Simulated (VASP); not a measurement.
# CsH4 in VASP: further runs

Runs on CsH4. Level: PBE. Tasks: single point, relaxation of cell and atoms.

Program: VASP 6.6.1. These are calculated values, not measurements. Logs are shortened: lines on timing, memory, paths and dates and some standing lists are left out, and cuts for length are marked.

### Step 1. The cell of the first run

The structure is hexagonal, space group P6mm (No. 183). The conventional cell has a = 3.581 Å, b = 3.581 Å, c = 5.076 Å, α = 90.00°, β = 90.00°, γ = 120.00°. Within 3.3 Å of Cs (site symmetry 6mm) lie 14 H at 2.53 to 3.12 Å. H (site symmetry 2mm) has 6 H at 1.79 Å within 2.4 Å. Within 2.4 Å of H (site symmetry 6mm) lie 6 H at 1.79 Å.

The cell was generated, and may not be a known phase.

### Step 2. Single point, PBE

Contents of INCAR:

```
PREC = Accurate
ENCUT = 520
EDIFF = 1E-6
ISMEAR = 0
SIGMA = 0.1
LREAL = F
LASPH = T
NELM = 60
ALGO = Normal
ISIF = 2
LWAVE = F
LCHARG = T
GGA = PE
LELF = T
LVHAR = T
NBANDS = 14
```

Contents of KPOINTS:

```
regular mesh
0
Gamma
  6 6 2
```

Contents of POSCAR:

```
CsH4
1.0
    3.5809592697      0.0000000000      0.0000000000
   -1.7904796348      3.1012016974      0.0000000000
    0.0000000000      0.0000000000      5.0763428940
Cs H
1 4
Direct
    0.0000000000      0.0000000000      0.7033330646
    0.5000000000      0.0000000000      0.2055979674
    0.0000000000      0.5000000000      0.2055979674
    0.5000000000      0.5000000000      0.2055979674
    0.0000000000      0.0000000000      0.2042935432
```

Potentials or basis: VASP PAW PBE potentials, release 64 (Cs_sv, H).

Run with:

```console
$ cat potpaw_PBE.64/Cs_sv/POTCAR potpaw_PBE.64/H/POTCAR > POTCAR
$ mpirun -np 1 vasp_std > vasp.out
```

OUTCAR:

```text
PREC = Accurate
   ENCUT = 520
   EDIFF = 1E-6
   ISMEAR = 0
   LREAL = F
   LASPH = T
   NELM = 60
   ISIF = 2
   GGA = PE

 ion  position               nearest neighbor table
   1  0.000  0.000  0.703-
   2  0.500  0.000  0.206-
   3  0.000  0.500  0.206-
   4  0.500  0.500  0.206-
   5  0.000  0.000  0.204-

  LATTYP: Found a hexagonal cell.
 ALAT       =     3.5809592697
 C/A-ratio  =     1.4175930279

  Lattice vectors:

 A1 = (   3.5809592697,   0.0000000000,   0.0000000000)
 A2 = (  -1.7904796348,   3.1012016974,   0.0000000000)
 A3 = (   0.0000000000,   0.0000000000,   5.0763428940)

Analysis of symmetry for initial positions (statically):
=====================================================================
 Subroutine PRICEL returns:
 Original cell was already a primitive cell.

 Routine SETGRP: Setting up the symmetry group for a
 hexagonal supercell.

 Subroutine GETGRP returns: Found 12 space group operations
 (whereof 12 operations were pure point group operations)
 out of a pool of 24 trial point group operations.

The static configuration has the point symmetry C_6v.

Analysis of symmetry for dynamics (positions and initial velocities):
=====================================================================
 Subroutine PRICEL returns:
 Original cell was already a primitive cell.

 Routine SETGRP: Setting up the symmetry group for a
 hexagonal supercell.

 Subroutine GETGRP returns: Found 12 space group operations
 (whereof 12 operations were pure point group operations)
 out of a pool of 24 trial point group operations.

The dynamic configuration has the point symmetry C_6v.

 Subroutine INISYM returns: Found 12 space group operations
 (whereof 12 operations are pure point group operations),
 and found     1 'primitive' translations

----------------------------------------------------------------------------------------

                                     Primitive cell

  volume of cell :      56.3742

  direct lattice vectors                    reciprocal lattice vectors
     3.580959270  0.000000000  0.000000000     0.279254782  0.161227824  0.000000000
    -1.790479635  3.101201697  0.000000000     0.000000000  0.322455647  0.000000000
     0.000000000  0.000000000  5.076342894     0.000000000  0.000000000  0.196992209

  length of vectors
     3.580959270  3.580959270  5.076342894     0.322455647  0.322455647  0.196992209

  position of ions in fractional coordinates (direct lattice)
     0.000000000  0.000000000  0.703333065
     0.500000000  0.000000000  0.205597967
     1.000000000  0.500000000  0.205597967
     0.500000000  0.500000000  0.205597967
     0.000000000  0.000000000  0.204293543

  ion indices of the primitive-cell ions
   primitive index   ion index
                 1           1
                 2           2
                 3           3
                 4           4
                 5           5

----------------------------------------------------------------------------------------

 KPOINTS: regular mesh

Automatic generation of k-mesh.
 Grid dimensions read from file:
 generate k-points for:    6    6    2

 Generating k-lattice:

  Cartesian coordinates                     Fractional coordinates (reciprocal lattice)
     0.046542464  0.026871304  0.000000000     0.166666667 -0.000000000  0.000000000
     0.000000000  0.053742608  0.000000000     0.000000000  0.166666667  0.000000000
     0.000000000  0.000000000  0.098496104     0.000000000  0.000000000  0.500000000

  Length of vectors
     0.053742608  0.053742608  0.098496104

  Shift w.r.t. Gamma in fractional coordinates (k-lattice)
     0.000000000  0.000000000  0.000000000

 Subroutine IBZKPT returns following result:
 ===========================================

 Found     14 irreducible k-points:

 Following reciprocal coordinates:
            Coordinates               Weight
  0.000000  0.000000  0.000000      1.000000
  0.166667  0.000000  0.000000      6.000000
  0.333333  0.000000  0.000000      6.000000
  0.500000 -0.000000  0.000000      3.000000
  0.166667  0.166667  0.000000      6.000000
  0.333333  0.166667  0.000000     12.000000
  0.333333  0.333333  0.000000      2.000000
  0.000000  0.000000  0.500000      1.000000
  0.166667  0.000000  0.500000      6.000000
  0.333333  0.000000  0.500000      6.000000
  0.500000 -0.000000  0.500000      3.000000
  0.166667  0.166667  0.500000      6.000000
  0.333333  0.166667  0.500000     12.000000
  0.333333  0.333333  0.500000      2.000000
   k-points           NKPTS =     14   k-points in BZ     NKDIM =     14   number of bands    NBANDS=     14
   number of dos      NEDOS =    301   number of ions     NIONS =      5
   total plane-waves  NPLWV =  31360
   dimension x,y,z NGX =    28 NGY =   28 NGZ =   40
   dimension x,y,z NGXF=    56 NGYF=   56 NGZF=   80
   ions per type =               1   4
   NGX,Y,Z   is equivalent  to a cutoff of  13.00, 13.00, 13.10 a.u.
   NGXF,Y,Z  is equivalent  to a cutoff of  26.00, 26.00, 26.20 a.u.
 SYSTEM =  unknown system
   PREC   = accura    normal or accurate (medium, high low for compatibility)
   ISTART =      0    job   : 0-new  1-cont  2-samecut
   ICHARG =      2    charge: 1-file 2-atom 10-const
   ISPIN  =      1    spin polarized calculation?
   LNONCOLLINEAR =      F non collinear calculations
   LSORBIT =      F    spin-orbit coupling
   LASPH  =      T    aspherical Exc in radial PAW
   ENCUT  =  520.0 eV  38.22 Ry    6.18 a.u.   6.66  6.66  9.44*2*pi/ulx,y,z
   NELM   =     60;   NELMIN=  2; NELMDL= -5     # of ELM steps
   EDIFF  = 0.1E-05   stopping-criterion for ELM
   LREAL  =      F    real-space projection
   EDIFFG = 0.1E-04   stopping-criterion for IOM
   NSW    =      0    number of steps for IOM
   IBRION =     -1    ionic relax: 0-MD 1-quasi-New 2-CG
   NFREE  =      0    steps in history (QN), initial steepest desc. (CG)
   ISIF   =      2    stress and relaxation
   ISYM   =      2    0-nonsym 1-usesym 2-fastsym
   POTIM  = 0.5000    time-step for ionic-motion
   TEBEG  =    0.0;   TEEND  =   0.0 temperature during run
   PSTRESS=    0.0 pullay stress
   NELECT =      13.0000    total number of electrons
   NUPDOWN=      -1.0000    fix difference up-down
   EMIN   =  10.00;   EMAX   =-10.00  energy-range for DOS
   EFERMI =   0.00;   METHOD = LEGACY
   ISMEAR =     0;   SIGMA  =   0.10  broadening in eV -4-tet -1-fermi 0-gaus
   EFERMI_NEDOS =   21; number of points for ismear=-14 and -15
   IALGO  =     38    algorithm
   IMIX   =      4    mixing-type and parameters
     AMIX     =   0.40;   BMIX     =  1.00
     AMIX_MAG =   1.60;   BMIX_MAG =  1.00
  volume/ion in A,a.u.               =      11.27        76.09
  Fermi-wavevector in a.u.,A,eV,Ry     =   1.003912  1.897119 13.712498  1.007840
  Thomas-Fermi vector in A             =   2.136495
   LORBIT       =      0    0 simple, 1 ext, 2 COOP (PROOUT), +10 PAW based schemes
   GGA     = PE    functional components
   LHFCALC =     F    Hartree Fock is set to
   AEXX    =    0.0000 exact exchange contribution
   IVDW    =     0    specifies the selected vdW correction
   LEPSILON=     F    determine dielectric tensor
   LRPA    =     F    only Hartree local field effects (RPA)
 non-spin polarized calculation
 Gauss-broadening in eV      SIGMA  =   0.10
  energy-cutoff  :      520.00
  volume of cell :       56.37
 maximum number of plane-waves:      1543
 NGX is ok and might be reduce to    28

 number of electron      12.9999999 magnetization

 Free energy of the ion-electron system (eV)
  ---------------------------------------------------
  ext. energy  EPLUGINS =         0.00000000
  ---------------------------------------------------
  free energy    TOTEN  =        -9.80454471 eV

  energy without entropy =       -9.79794596  energy(sigma->0) =       -9.80124533

 E-fermi :   3.2437     XC(G=0):  -9.1747

 val. band max:        3.1497685027   @ k =   0.3333   0.0000   0.0000
 cond. band min:       3.2864118918   @ k =   0.0000   0.0000   0.0000
 fundamental gap:      0.1366433891
 Fermi energy:         3.2437181424

 k-point     1 :       0.0000    0.0000    0.0000
  band No.  band energies     occupation
      1     -20.6932      2.00000
      2      -7.3675      2.00000
      3      -5.9334      2.00000
      4      -5.8451      2.00000
      5      -5.8451      2.00000
      6       3.2864      0.54599
      7       5.1528      0.00000
      8       5.1528      0.00000
      9       6.5129      0.00000
     10       8.0634      0.00000
     11       8.0634      0.00000
     12       8.0937      0.00000
     13      10.8144      0.00000
     14      10.9587      0.00000

 k-point     2 :       0.1667    0.0000    0.0000
  band No.  band energies     occupation
      1     -20.5587      2.00000
      2      -7.2130      2.00000
      3      -6.8608      2.00000
      4      -6.0481      2.00000
      5      -5.4130      2.00000
      6       3.3094      0.35319
      7       3.8393      0.00000
      8       5.1070      0.00000
      9       6.6087      0.00000
     10       6.7612      0.00000
     11       7.1258      0.00000
     12       8.6649      0.00000
     13      10.3782      0.00000
     14      11.4692      0.00000
[... 173 lines left out ...]
      1     -20.0992      2.00000
      2      -8.5563      2.00000
      3      -7.2896      2.00000
      4      -7.0875      2.00000
      5      -2.6112      2.00000
      6      -0.4237      2.00000
      7       1.5627      2.00000
      8       4.9231      0.00000
      9       6.9640      0.00000
     10       7.7497      0.00000
     11       7.9181      0.00000
     12       8.5812      0.00000
     13       9.8546      0.00000
     14      12.0621      0.00000

 k-point    14 :       0.3333    0.3333    0.5000
  band No.  band energies     occupation
      1     -20.0196      2.00000
      2      -8.1112      2.00000
      3      -8.1112      2.00000
      4      -7.0902      2.00000
      5      -1.4492      2.00000
      6      -1.4492      2.00000
      7       0.2512      2.00000
      8       7.2300      0.00000
      9       7.2300      0.00000
     10       8.2076      0.00000
     11       8.3468      0.00000
     12       8.3468      0.00000
     13       8.7095      0.00000
     14      12.5154      0.00000

------------------------ aborting loop because EDIFF is reached ----------------------------------------

  FORCE on cell =-STRESS in cart. coord.  units (eV):
  Direction    XX          YY          ZZ          XY          YZ          ZX
  --------------------------------------------------------------------------------------
  -------------------------------------------------------------------------------------
  Total        0.0289189      0.0289189      0.0519724      0.0000000      0.0000000      0.0000000
  in kB        0.8218862      0.8218862      1.4770770      0.0000000      0.0000000      0.0000000
  external PRESSURE =       1.0402832 kB  Pullay stress =       0.0000000 kB

 VOLUME and BASIS-vectors are now :
 -----------------------------------------------------------------------------
  energy-cutoff  :      520.00
  volume of cell :       56.37
      direct lattice vectors                 reciprocal lattice vectors
     3.580959270  0.000000000  0.000000000     0.279254782  0.161227824  0.000000000
    -1.790479635  3.101201697  0.000000000     0.000000000  0.322455647  0.000000000
     0.000000000  0.000000000  5.076342894     0.000000000  0.000000000  0.196992209

 POSITION                                       TOTAL-FORCE (eV/Angst)
 -----------------------------------------------------------------------------------
      0.00000      0.00000      3.57036        -0.000000     -0.000000      0.016151
      1.79048      0.00000      1.04369        -0.000000      0.000000     -0.004116
     -0.89524      1.55060      1.04369         0.000000     -0.000000     -0.004116
      0.89524      1.55060      1.04369         0.000000     -0.000000     -0.004116
      0.00000      0.00000      1.03706         0.000000      0.000000     -0.003803
 -----------------------------------------------------------------------------------
    total drift:                               -0.000000     -0.000000     -0.000236

  FREE ENERGIE OF THE ION-ELECTRON SYSTEM (eV)
  ---------------------------------------------------
  free  energy   TOTEN  =        -9.8045447089 eV

  energy  without entropy=       -9.7979459587  energy(sigma->0) =       -9.80124533
```

Wall time 6.5 s (1 thread of Intel Xeon 6975P-C (Granite Rapids), shared host); peak memory 0.17 GiB.

Results:

```
Free energy            : -9.8045 eV
Pressure               : 0.1 GPa
Largest force          : 0.016 eV/Å
Band gap on the k mesh : zero (an odd number of electrons rules out a gap without spin polarisation)
```

Forces on the atoms (eV/Å):
```
Cs   0.000  0.000  0.016
H    0.000  0.000 -0.004
H    0.000  0.000 -0.004
H    0.000  0.000 -0.004
H    0.000  0.000 -0.004
```

Caveat: the k points lie up to 0.62 Å⁻¹ apart, too coarse for converged energies and pressures of a metal; spin-orbit coupling is left out, which moves the levels of the heavy elements; an odd number of electrons without spin polarisation forces a metal; a magnetic or distorted state may lie lower.

### Step 3. Single point, PBE

This run uses another cell than the first one, of 11.16 Å³/atom.

Contents of INCAR:

```
SYSTEM = CsH4
  ALGO = Normal
  EDIFF = 1E-6
  ENCUT = 520
  GGA = PE
  ISIF = 2
  ISMEAR = 0
  LASPH = .TRUE.
  LCHARG = .FALSE.
  LREAL = .FALSE.
  LWAVE = .FALSE.
  NBANDS = 14
  NELM = 100
  PREC = Accurate
  SIGMA = 0.1
```

Contents of KPOINTS:

```
k-points
0
G
  12 12 8
  0 0 0
```

Contents of POSCAR:

```
CsH4
1.0
    3.5874975741      0.0000000000      0.0000000000
   -1.7937487871      3.1068640352      0.0000000000
    0.0000000000      0.0000000000      5.0044853470
Cs H
1 4
Direct
    0.0000000000      0.0000000000      0.5000000000
    0.5000000000      0.0000000000      0.0000000000
    0.0000000000      0.5000000000      0.0000000000
    0.5000000000      0.5000000000      0.0000000000
    0.0000000000      0.0000000000      0.0000000000
```

Potentials or basis: VASP PAW PBE potentials, release 64 (Cs_sv, H).

Run with:

```console
$ cat potpaw_PBE.64/Cs_sv/POTCAR potpaw_PBE.64/H/POTCAR > POTCAR
$ mpirun -np 1 vasp_std > vasp.out
```

Run time: 24 s. Hardware: 1 thread of Intel Xeon 6975P-C (Granite Rapids), shared host; peak memory 0.22 GiB.

It converged, with:

```yaml
Free_energy: -9.8302 eV
Pressure: 0.2 GPa
Band_gap_on_the_k_mesh: zero (an odd number of electrons rules out a gap without spin polarisation)
```

Stress tensor (GPa, compression positive):
```
0.15 0.00 0.00
0.00 0.15 0.00
0.00 0.00 0.31
```

Levels at points of the mesh, in eV from the Fermi level:
| k point | band 4 | band 5 | band 6 | band 7 | band 8 | band 9 | band 10 | band 11 |
| --- | --- | --- | --- | --- | --- | --- | --- | --- |
| (0.00, 0.00, 0.00) | -8.94 | -8.94 | 0.15 | 2.03 | 2.03 | 3.53 | 5.07 | 5.07 |
| (0.50, 0.00, 0.00) | -9.67 | -5.49 | -4.98 | -0.35 | 1.23 | 1.50 | 2.65 | 6.19 |
| (0.00, 0.00, 0.50) | -8.93 | -6.69 | 0.45 | 2.38 | 2.55 | 2.55 | 3.08 | 4.04 |
| (0.50, 0.00, 0.50) | -9.64 | -5.72 | -3.92 | 0.46 | 0.88 | 1.37 | 4.51 | 5.33 |

Caveat: spin-orbit coupling is left out, which moves the levels of the heavy elements; an odd number of electrons without spin polarisation forces a metal; a magnetic or distorted state may lie lower.

(Continued in part 2 of 2.)

The gap in the log of VASP goes by the Fermi energy; the results here count the filled bands.